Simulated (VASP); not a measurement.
# Cu (Fm-3m) in VASP: further runs

The runs below take Cu through single point, with LDA, PBE, revPBE+D3(BJ).

Program: VASP 6.6.1. These are calculated values, not measurements. Logs are shortened: lines on timing, memory, paths and dates and some standing lists are left out, and cuts for length are marked.

## 1. The cell of the first run

Symmetry: Fm-3m, No. 225, cubic system. The conventional cell has a = 3.518 Å, b = 3.518 Å, c = 3.518 Å, α = 90.00°, β = 90.00°, γ = 90.00°. Within 3.3 Å of Cu (site symmetry m-3m) lie 12 Cu at 2.49 Å.

## 2. Single point, LDA

The input, INCAR:

```
SYSTEM = Cu
PREC     = Accurate       ! precision mode
ENCUT    = 600            ! plane-wave cutoff, eV
EDIFF    = 1E-6           ! SCF threshold, eV
ISMEAR   = -1             ! smearing method
SIGMA    = 0.15           ! smearing width, eV
LREAL    = .False.        ! projectors in reciprocal space
LASPH    = .True.         ! aspherical terms in the spheres
NELM     = 120            ! most SCF steps
ALGO     = Normal         ! electronic algorithm
ISIF     = 2              ! what is computed and relaxed
LWAVE    = .False.        ! write WAVECAR
LCHARG   = .False.        ! write CHGCAR
NBANDS   = 12             ! bands
GGA_COMPAT= .False.
```

The input, KPOINTS:

```
regular mesh
0
Gamma
  15 15 15
  0 0 0
```

The input, POSCAR:

```
Cu
1.0
    2.4878028785      0.0000000000      0.0000000000
    1.2439014392      2.1545004924      0.0000000000
    1.2439014392      0.7181668308      2.0312825443
Cu
1
Direct
    0.0000000000      0.0000000000      0.0000000000
```

Potentials or basis: VASP PAW LDA potentials, release 64 (Cu).

Run with:

```bash
cat potpaw_LDA.64/Cu/POTCAR > POTCAR
mpirun -np 1 vasp_std > vasp.out
```

OUTCAR:

```text
SYSTEM = Cu
   PREC = Accurate
   ENCUT = 600
   EDIFF = 1E-6
   ISMEAR = -1
   LREAL = .False.
   LASPH = .True.
   NELM = 120
   ISIF = 2

 ion  position               nearest neighbor table
   1  0.000  0.000  0.000-

  LATTYP: Found a face centered cubic cell.
 ALAT       =     3.5182845713

  Lattice vectors:

 A1 = (   2.4878028785,   0.0000000000,   0.0000000000)
 A2 = (   1.2439014392,   2.1545004924,   0.0000000000)
 A3 = (   1.2439014392,   0.7181668308,   2.0312825443)

Analysis of symmetry for initial positions (statically):
=====================================================================
 Subroutine PRICEL returns:
 Original cell was already a primitive cell.

 Routine SETGRP: Setting up the symmetry group for a
 face centered cubic supercell.

 Subroutine GETGRP returns: Found 48 space group operations
 (whereof 48 operations were pure point group operations)
 out of a pool of 48 trial point group operations.

The static configuration has the point symmetry O_h .

Analysis of symmetry for dynamics (positions and initial velocities):
=====================================================================
 Subroutine PRICEL returns:
 Original cell was already a primitive cell.

 Routine SETGRP: Setting up the symmetry group for a
 face centered cubic supercell.

 Subroutine GETGRP returns: Found 48 space group operations
 (whereof 48 operations were pure point group operations)
 out of a pool of 48 trial point group operations.

The dynamic configuration has the point symmetry O_h .

 Subroutine INISYM returns: Found 48 space group operations
 (whereof 48 operations are pure point group operations),
 and found     1 'primitive' translations

----------------------------------------------------------------------------------------

                                     Primitive cell

  volume of cell :      10.8876

  direct lattice vectors                    reciprocal lattice vectors
     2.487802879  0.000000000  0.000000000     0.401961107 -0.232072354 -0.164099935
     1.243901439  2.154500492  0.000000000     0.000000000  0.464144707 -0.164099935
     1.243901439  0.718166831  2.031282544     0.000000000  0.000000000  0.492299805

  length of vectors
     2.487802879  2.487802878  2.487802878     0.492299805  0.492299805  0.492299805

  position of ions in fractional coordinates (direct lattice)
     0.000000000  0.000000000  0.000000000

  ion indices of the primitive-cell ions
   primitive index   ion index
                 1           1

[... 77 lines left out ...]
   ISIF   =      2    stress and relaxation
   ISYM   =      2    0-nonsym 1-usesym 2-fastsym
   POTIM  = 0.5000    time-step for ionic-motion
   TEBEG  =    0.0;   TEEND  =   0.0 temperature during run
   PSTRESS=    0.0 pullay stress
   NELECT =      11.0000    total number of electrons
   NUPDOWN=      -1.0000    fix difference up-down
   EMIN   =  10.00;   EMAX   =-10.00  energy-range for DOS
   EFERMI =   0.00;   METHOD = LEGACY
   ISMEAR =    -1;   SIGMA  =   0.15  broadening in eV -4-tet -1-fermi 0-gaus
   EFERMI_NEDOS =   21; number of points for ismear=-14 and -15
   IALGO  =     38    algorithm
   IMIX   =      4    mixing-type and parameters
     AMIX     =   0.40;   BMIX     =  1.00
     AMIX_MAG =   1.60;   BMIX_MAG =  1.00
  volume/ion in A,a.u.               =      10.89        73.47
  Fermi-wavevector in a.u.,A,eV,Ry     =   1.642712  3.104276 36.715358  2.698503
  Thomas-Fermi vector in A             =   2.732968
   LORBIT       =      0    0 simple, 1 ext, 2 COOP (PROOUT), +10 PAW based schemes
   GGA     = CA    functional components
   LHFCALC =     F    Hartree Fock is set to
   AEXX    =    0.0000 exact exchange contribution
   IVDW    =     0    specifies the selected vdW correction
   LEPSILON=     F    determine dielectric tensor
   LRPA    =     F    only Hartree local field effects (RPA)
 non-spin polarized calculation
  energy-cutoff  :      600.00
  volume of cell :       10.89
 maximum number of plane-waves:       375
   NGX =  9   NGY =  9   NGZ =  9

 number of electron      10.9999998 magnetization

 Free energy of the ion-electron system (eV)
  ---------------------------------------------------
  ext. energy  EPLUGINS =         0.00000000
  ---------------------------------------------------
  free energy    TOTEN  =        -4.71799129 eV

  energy without entropy =       -4.69707937  energy(sigma->0) =       -4.70753533

 E-fermi :   8.4675     XC(G=0): -13.5856

 val. band max:        8.3936068013   @ k =   0.4667   0.2000   0.0000
 cond. band min:       8.4730199807   @ k =  -0.4000   0.1333  -0.0000
 fundamental gap:      0.0794131794
 Fermi energy:         8.4675260899

 k-point     1 :       0.0000    0.0000    0.0000
  band No.  band energies     occupation
      1      -1.5817      2.00000
      2       5.0611      2.00000
      3       5.0611      2.00000
      4       5.0611      2.00000
      5       6.0106      2.00000
      6       6.0106      2.00000
      7      31.7253      0.00000
      8      34.8456      0.00000
      9      34.8456      0.00000
     10      34.8456      0.00000
     11      37.4625      0.00000
     12      37.4625      0.00000
[... 331 lines left out ...]
 k-point    24 :       0.2000    0.1333   -0.0000
  band No.  band energies     occupation
      1      -0.0914      2.00000
      2       4.6485      2.00000
      3       5.3693      2.00000
      4       5.4001      2.00000
      5       5.7215      2.00000
      6       6.1690      2.00000
      7      26.9022      0.00000
      8      29.3104      0.00000
      9      30.2568      0.00000
     10      32.4880      0.00000
     11      35.8424      0.00000
     12      41.2695      0.00000

 [... further k-points ...]

------------------------ aborting loop because EDIFF is reached ----------------------------------------

  FORCE on cell =-STRESS in cart. coord.  units (eV):
  Direction    XX          YY          ZZ          XY          YZ          ZX
  --------------------------------------------------------------------------------------
  -------------------------------------------------------------------------------------
  Total        0.0633597      0.0633597      0.0633597     -0.0000000     -0.0000000     -0.0000000
  in kB        9.3237506      9.3237506      9.3237506     -0.0000000     -0.0000000     -0.0000000
  external PRESSURE =       9.3237506 kB  Pullay stress =       0.0000000 kB

 VOLUME and BASIS-vectors are now :
 -----------------------------------------------------------------------------
  energy-cutoff  :      600.00
  volume of cell :       10.89
      direct lattice vectors                 reciprocal lattice vectors
     2.487802879  0.000000000  0.000000000     0.401961107 -0.232072354 -0.164099935
     1.243901439  2.154500492  0.000000000     0.000000000  0.464144707 -0.164099935
     1.243901439  0.718166831  2.031282544     0.000000000  0.000000000  0.492299805

 POSITION                                       TOTAL-FORCE (eV/Angst)
 -----------------------------------------------------------------------------------
      0.00000      0.00000      0.00000         0.000000     -0.000000      0.000000
 -----------------------------------------------------------------------------------
    total drift:                                0.000000      0.000000      0.000000

  FREE ENERGIE OF THE ION-ELECTRON SYSTEM (eV)
  ---------------------------------------------------
  free  energy   TOTEN  =        -4.7179912874 eV

  energy  without entropy=       -4.6970793725  energy(sigma->0) =       -4.70753533
```

OSZICAR:

```text
N       E                     dE             d eps       ncg     rms          rms(c)
DAV:   1     0.440746902042E+02    0.44075E+02   -0.58527E+03  3244   0.176E+03
DAV:   2    -0.420566775592E+01   -0.48280E+02   -0.44752E+02  2992   0.219E+02
DAV:   3    -0.573344273547E+01   -0.15278E+01   -0.15106E+01  3396   0.438E+01
DAV:   4    -0.574250871996E+01   -0.90660E-02   -0.90648E-02  3324   0.302E+00
DAV:   5    -0.574258782013E+01   -0.79100E-04   -0.79099E-04  3396   0.289E-01    0.809E+00
DAV:   6    -0.509546537729E+01    0.64712E+00   -0.14925E+01  3444   0.779E+01    0.374E+00
DAV:   7    -0.473593258919E+01    0.35953E+00   -0.22419E+00  3472   0.302E+01    0.640E-01
DAV:   8    -0.471953208025E+01    0.16401E-01   -0.62734E-03  3504   0.106E+00    0.284E-01
DAV:   9    -0.471797751123E+01    0.15546E-02   -0.71591E-03  3616   0.149E+00    0.138E-02
DAV:  10    -0.471798936364E+01   -0.11852E-04   -0.23840E-05  3272   0.668E-02    0.488E-03
DAV:  11    -0.471799128743E+01   -0.19238E-05   -0.55616E-07  2444   0.111E-02    0.485E-04
DAV:  12    -0.471799128743E+01   -0.54570E-11   -0.64781E-08  1768   0.294E-03
   1 F= -.47179913E+01 E0= -.47075353E+01  d E =-.209119E-01
```

Wall time 20 s (1 thread of Intel Xeon 8481C, shared host); peak memory 0.13 GiB.

What came out:

* Free energy: -4.7180 eV
* Pressure: 0.9 GPa
* Band gap on the k mesh: zero (an odd number of electrons rules out a gap without spin polarisation)

## 3. Single point, PBE

This run uses another cell than the first one, of 11.96 Å³/atom.

The input, INCAR:

```
SYSTEM = Cu
ALGO     = Normal         ! electronic algorithm
EDIFF    = 1E-6           ! SCF threshold, eV
ENCUT    = 600            ! plane-wave cutoff, eV
GGA      = PE             ! functional
GGA_COMPAT= .FALSE.      
ISIF     = 2              ! what is computed and relaxed
ISMEAR   = -1             ! smearing method
LASPH    = .TRUE.         ! aspherical terms in the spheres
LCHARG   = .TRUE.         ! write CHGCAR
LELF     = .TRUE.         ! ELF
LREAL    = .FALSE.        ! projectors in reciprocal space
LVHAR    = .TRUE.       
LWAVE    = .FALSE.        ! write WAVECAR
NBANDS   = 12             ! bands
NELM     = 120            ! most SCF steps
PREC     = Accurate       ! precision mode
SIGMA    = 0.15           ! smearing width, eV
```

The input, KPOINTS:

```
k-points
0
G
  15 15 15
  0 0 0
```

The input, POSCAR:

```
Cu
1.0
    2.5667142524      0.0000000000      0.0000000000
    1.2833571262      2.2228397469      0.0000000000
    1.2833571262      0.7409465823      2.0957134113
Cu
1
Direct
    0.0000000000      0.0000000000      0.0000000000
```

Potentials or basis: VASP PAW PBE potentials, release 64 (Cu).

Run with:

```bash
cat potpaw_PBE.64/Cu/POTCAR > POTCAR
mpirun -np 1 vasp_std > vasp.out
```

Wall time 17 s (1 thread of Intel Xeon 8481C, shared host); peak memory 0.15 GiB.

It converged, with:

| Quantity | Value |
| --- | --- |
| Free energy | -3.7385 eV |
| Pressure | 0.6 GPa |
| Band gap on the k mesh | zero (an odd number of electrons rules out a gap without spin polarisation) |

Levels at points of the mesh, in eV from the Fermi level:
| k point | band 3 | band 4 | band 5 | band 6 | band 7 | band 8 | band 9 | band 10 |
| --- | --- | --- | --- | --- | --- | --- | --- | --- |
| (0.00, 0.00, 0.00) | -3.05 | -3.05 | -2.24 | -2.24 | 22.44 | 24.99 | 24.99 | 24.99 |

## 4. Single point, revPBE+D3(BJ)

This run uses another cell than the first one, of 11.00 Å³/atom.

The input, INCAR:

```
SYSTEM = Cu
PREC     = Accurate       ! precision mode
ENCUT    = 600            ! plane-wave cutoff, eV
EDIFF    = 1E-6           ! SCF threshold, eV
ISMEAR   = -1             ! smearing method
SIGMA    = 0.15           ! smearing width, eV
LREAL    = .FALSE.        ! projectors in reciprocal space
LASPH    = .TRUE.         ! aspherical terms in the spheres
NELM     = 120            ! most SCF steps
ALGO     = Normal         ! electronic algorithm
ISIF     = 2              ! what is computed and relaxed
LWAVE    = .FALSE.        ! write WAVECAR
LCHARG   = .FALSE.        ! write CHGCAR
GGA      = RE             ! functional
IVDW     = 12             ! dispersion correction
NBANDS   = 12             ! bands
GGA_COMPAT= .FALSE.
```

The input, KPOINTS:

```
regular mesh
0
G
  15 15 15
  0 0 0
```

The input, POSCAR:

```
Cu
1.0
    2.4961285748      0.0000000000      0.0000000000
    1.2480642874      2.1617107569      0.0000000000
    1.2480642874      0.7205702523      2.0380804469
Cu
1
Direct
    0.0000000000      0.0000000000      0.0000000000
```

Potentials or basis: VASP PAW PBE potentials, release 64 (Cu).

Run with:

```bash
cat potpaw_PBE.64/Cu/POTCAR > POTCAR
mpirun -np 1 vasp_std > vasp.out
```

OUTCAR:

```text
SYSTEM = Cu
   PREC = Accurate
   ENCUT = 600
   EDIFF = 1E-6
   ISMEAR = -1
   LREAL = .FALSE.
   LASPH = .TRUE.
   NELM = 120
   ISIF = 2
   GGA = RE
   IVDW = 12
 IVDW          = 12

 ion  position               nearest neighbor table
   1  0.000  0.000  0.000-

  LATTYP: Found a face centered cubic cell.
 ALAT       =     3.5300588839

  Lattice vectors:

 A1 = (   2.4961285748,   0.0000000000,   0.0000000000)
 A2 = (   1.2480642874,   2.1617107569,   0.0000000000)
 A3 = (   1.2480642874,   0.7205702523,   2.0380804469)

Analysis of symmetry for initial positions (statically):
=====================================================================
 Subroutine PRICEL returns:
 Original cell was already a primitive cell.

 Routine SETGRP: Setting up the symmetry group for a
 face centered cubic supercell.

 Subroutine GETGRP returns: Found 48 space group operations
 (whereof 48 operations were pure point group operations)
 out of a pool of 48 trial point group operations.

The static configuration has the point symmetry O_h .

Analysis of symmetry for dynamics (positions and initial velocities):
[... 166 lines left out ...]
      2       5.3555      2.00000
      3       5.3555      2.00000
      4       5.3555      2.00000
      5       6.2708      2.00000
      6       6.2708      2.00000
      7      31.7377      0.00000
      8      35.0081      0.00000
      9      35.0081      0.00000
     10      35.0081      0.00000
     11      37.5608      0.00000
     12      37.5608      0.00000
[... 331 lines left out ...]
 k-point    24 :       0.2000    0.1333    0.0000
  band No.  band energies     occupation
      1       0.1933      2.00000
      2       4.9494      2.00000
      3       5.6540      2.00000
      4       5.6857      2.00000
      5       5.9902      2.00000
      6       6.4251      2.00000
      7      27.0254      0.00000
      8      29.4901      0.00000
      9      30.2901      0.00000
     10      32.5324      0.00000
     11      36.0920      0.00000
     12      41.3335      0.00000

 [... further k-points ...]

------------------------ aborting loop because EDIFF is reached ----------------------------------------

 Edisp (eV)   -1.21301

 E8    (eV) :    -0.8443

  FORCE on cell =-STRESS in cart. coord.  units (eV):
  Direction    XX          YY          ZZ          XY          YZ          ZX
  --------------------------------------------------------------------------------------
  -------------------------------------------------------------------------------------
  Total       0.04884     0.04884     0.04884     0.00000    -0.00000    -0.00000
  in kB       7.11567     7.11567     7.11567     0.00000    -0.00000    -0.00000
  external pressure =        7.12 kB  Pullay stress =        0.00 kB

 VOLUME and BASIS-vectors are now :
 -----------------------------------------------------------------------------
  energy-cutoff  :      600.00
  volume of cell :       11.00
      direct lattice vectors                 reciprocal lattice vectors
     2.496128575  0.000000000  0.000000000     0.400620389 -0.231298289 -0.163552589
     1.248064287  2.161710757  0.000000000     0.000000000  0.462596579 -0.163552589
     1.248064287  0.720570252  2.038080447     0.000000000  0.000000000  0.490657766

 POSITION                                       TOTAL-FORCE (eV/Angst)
 -----------------------------------------------------------------------------------
      0.00000      0.00000      0.00000        -0.000000      0.000000      0.000000
 -----------------------------------------------------------------------------------
    total drift:                                0.000000      0.000000      0.000000

  FREE ENERGIE OF THE ION-ELECTRON SYSTEM (eV)
  ---------------------------------------------------
  free  energy   TOTEN  =        -4.5041977514 eV

  energy  without entropy=       -4.4830038750  energy(sigma->0) =       -4.49360081
```

stdout:

```text
POSCAR found type information on POSCAR Cu
 POSCAR found :  1 types and       1 ions
 scaLAPACK will be used
 -----------------------------------------------------------------------------
|                                                                             |
|                                                                             |
|     You enforced a specific xc type in the INCAR file but a different       |
|     I HOPE YOU KNOW WHAT YOU ARE DOING!                                     |
|                                                                             |
 -----------------------------------------------------------------------------

 LDA part: xc-table for (Slater+PW92), standard interpolation
 POSCAR, INCAR and KPOINTS ok, starting setup
 FFT: planning ... GRIDC
 FFT: planning ... GRID_SOFT
 FFT: planning ... GRID
 WAVECAR not read
 entering main loop
```

Run time: 18 s. Hardware: 1 thread of Intel Xeon 8481C, shared host; peak memory 0.15 GiB.

What came out:

* Free energy: -4.5042 eV
* Pressure: 0.7 GPa
* Band gap on the k mesh: zero (an odd number of electrons rules out a gap without spin polarisation)
* Dispersion energy per atom: -1.213 eV

Caveat: the dispersion term is far too large for a dense solid, which distorts pressure and volume; the PAW data sets were made with another functional, which shifts forces and pressure a little.

## 5. The runs side by side

```tsv
level	potentials or basis	cell	gap on the mesh (eV)	pressure (GPa)
LDA	VASP PAW LDA potentials, release 64 (Cu)	a = 2.488 Å, angles 60.0°, 1 atom	none	0.9
PBE	VASP PAW PBE potentials, release 64 (Cu)	a = 2.567 Å, angles 60.0°, 1 atom	none	0.6
revPBE+D3(BJ)	VASP PAW PBE potentials, release 64 (Cu)	a = 2.496 Å, angles 60.0°, 1 atom	none	0.7
```

Alike in all rows: task single point; no spin polarisation; k mesh 15 × 15 × 15; cutoff (eV) 600; smearing fermi-dirac 0.15 eV.

Caveats: the dispersion term is far too large for a dense solid, which distorts pressure and volume (at least some runs); the PAW data sets were made with another functional, which shifts forces and pressure a little (at least some runs).

Absolute energies hang on the potentials; compare differences alone.

The gap in the log of VASP goes by the Fermi energy; the results here count the filled bands.